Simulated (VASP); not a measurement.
AlAs:

```
CELL_PARAMETERS angstrom
0.00000 2.83892 2.83892
2.83892 0.00000 2.83892
2.83892 2.83892 0.00000
ATOMIC_POSITIONS crystal
Al 0.00000 0.00000 0.00000
As 0.25000 0.25000 0.25000
```

Program: VASP 6.6.1. Alike in all runs: task single point; potentials or basis VASP PAW PBE potentials, release 64 (Al, As); no spin polarisation; cell as given.

Order these runs on this cell by their band gap on the k mesh, lowest first.
A. level PBE-based screened hybrid with 35 % exact exchange; k mesh 4 × 4 × 4; cutoff (eV) 400; smearing gaussian 0.01 eV; grid for exact exchange (PRECFOCK) Normal; share of exact exchange 0.35; screening parameter 0.1 1/Å
B. level PBE-based screened hybrid with 15 % exact exchange; k mesh 4 × 4 × 4; cutoff (eV) 400; smearing gaussian 0.01 eV; grid for exact exchange (PRECFOCK) Normal; share of exact exchange 0.15; screening parameter 0.1 1/Å
C. level PBE; k mesh 6 × 6 × 6; cutoff (eV) 500; smearing methfessel-paxton 0.001 eV
D. level PBE; k mesh 5 × 5 × 5; cutoff (eV) 500; smearing gaussian 0.01 eV

C (1.45 eV), D (1.65 eV), B (2.02 eV), A (2.86 eV).

Caveats: some runs use coarse meshes; an odd mesh through Γ misses points on the zone boundary, where band edges can lie (at least some runs).

A k mesh can miss the band edges, odd and even meshes differently.

Time and hardware: 4 timed runs behind this (inputs of 2 atoms) needed 4.8 to 75 s of wall time each, on one MPI rank of AMD EPYC 7R13 (Zen 3). Launch command: `mpirun -np 1 vasp_std > vasp.out`. The hosts were shared with other jobs.
